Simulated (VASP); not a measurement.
Crystal: GaSb.

```
CELL_PARAMETERS angstrom
0.00000 3.05900 3.05900
3.05900 0.00000 3.05900
3.05900 3.05900 0.00000
ATOMIC_POSITIONS crystal
Ga 0.00000 0.00000 0.00000
Sb 0.25000 0.25000 0.25000
```

```yaml
Program: VASP 6.6.1
Task: relaxation of cell and atoms
Functional: LDA
Potentials_or_basis: VASP PAW LDA potentials, release 64 (Ga_d, Sb)
Cutoff: 500 eV
k_mesh: 10 × 10 × 10
Occupations: gaussian, width 0.05 eV
Spin: no spin polarisation
```

At the start: pressure -1.6 GPa; volume 28.62 Å³/atom.

How do energy, volume and symmetry change on relaxing?

Over 7 steps the energy falls by 4.3 meV/atom and the volume is 27.76 Å³/atom (-3.0 %); space group F-43m (No. 216, to 0.1 Å) before and after.

Step by step:
```csv
step,energy change (eV),largest force (eV/Å),pressure (GPa),volume (Å³)
1,0.0000,0.0000,-1.58,57.25
2,-0.0076,0.0000,0.60,54.94
3,-0.0086,0.0000,-0.01,55.53
4,-0.0086,0.0000,0.02,55.50
5,-0.0086,0.0000,-0.02,55.52
6,-0.0086,0.0000,0.01,55.52
7,-0.0086,0.0000,0.00,55.52
```

Final structure:
```xyz
2
Lattice="0.0000 3.0279 3.0279 3.0279 0.0000 3.0279 3.0279 3.0279 0.0000" Properties=species:S:1:pos:R:3 pbc="T T T"
Ga    0.0000    0.0000    0.0000
Sb    1.5139    1.5139    1.5139
```

The LDA cell relaxation behind this (2 atoms in its input) needed 64 s of wall time on one MPI rank of Intel Xeon (Emerald Rapids). The command was `mpirun -np 1 vasp_std > vasp.out`. The host was shared with other jobs, which can slow a run.
